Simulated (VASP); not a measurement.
A run of VASP 6.6.1 is set up as follows.

INCAR

```
SYSTEM = SnO
PREC     = Accurate       ! precision mode
ENCUT    = 600            ! plane-wave cutoff, eV
EDIFF    = 1E-6           ! SCF threshold, eV
ISMEAR   = 0              ! smearing method
SIGMA    = 0.15           ! smearing width, eV
LREAL    = .FALSE.        ! projectors in reciprocal space
LASPH    = .TRUE.         ! aspherical terms in the spheres
NELM     = 120            ! most SCF steps
ALGO     = Normal         ! electronic algorithm
ISIF     = 2              ! what is computed and relaxed
LWAVE    = .FALSE.        ! write WAVECAR
LCHARG   = .FALSE.        ! write CHGCAR
GGA      = PS             ! functional
IVDW     = 12             ! dispersion correction
NBANDS   = 28             ! bands
GGA_COMPAT= .FALSE.
```

File KPOINTS:

```
Automatic mesh
0
G
  12 12 10
  0 0 0
```

Contents of POSCAR:

```
SnO
1.0
    3.7703910616      0.0000000000      0.0000000000
    0.0000000000      3.7703910616      0.0000000000
    0.0000000000      0.0000000000      4.5633702865
Sn O
2 2
Direct
    0.0000000000      0.5000000000      0.2532585894
    0.5000000000      0.0000000000      0.7467414106
   -0.0316570941     -0.0316570941      0.0000000000
    0.5000000000      0.5000000000      0.0000000000
```

Potentials or basis: VASP PAW PBE potentials, release 64 (Sn_d, O).

The run is started by

```bash
$ cat potpaw_PBE.64/Sn_d/POTCAR potpaw_PBE.64/O/POTCAR > POTCAR
$ mpirun -np 1 vasp_std > vasp.out
```

Problem. What does it give for the dispersion energy per atom?

Solution. -0.233 eV.

Problem. Estimate the band gap on the k mesh.

Solution. Zero (bands 20 and 21 overlap by 0.51 eV).

Stress tensor (GPa, compression positive):
```
 1.37  0.44  1.33
 0.44  1.37 -1.33
 1.33 -1.33  0.84
```

Caveat: the cell differs from its parent crystal (atom 3 (O) moved +0.169 Å towards its neighbour atom 4 (O) at 2.666 Å); semilocal functionals underestimate gaps, and a narrow one can read as zero; the PAW data sets were made with another functional, which shifts forces and pressure a little; spin-orbit coupling is left out, which moves the levels of the heavy elements.

Time and hardware: the PBEsol+D3(BJ) single point behind this (4 atoms in its input) took 20 min of wall time on one MPI rank of virtual AMD Turin. The host was shared with other jobs.
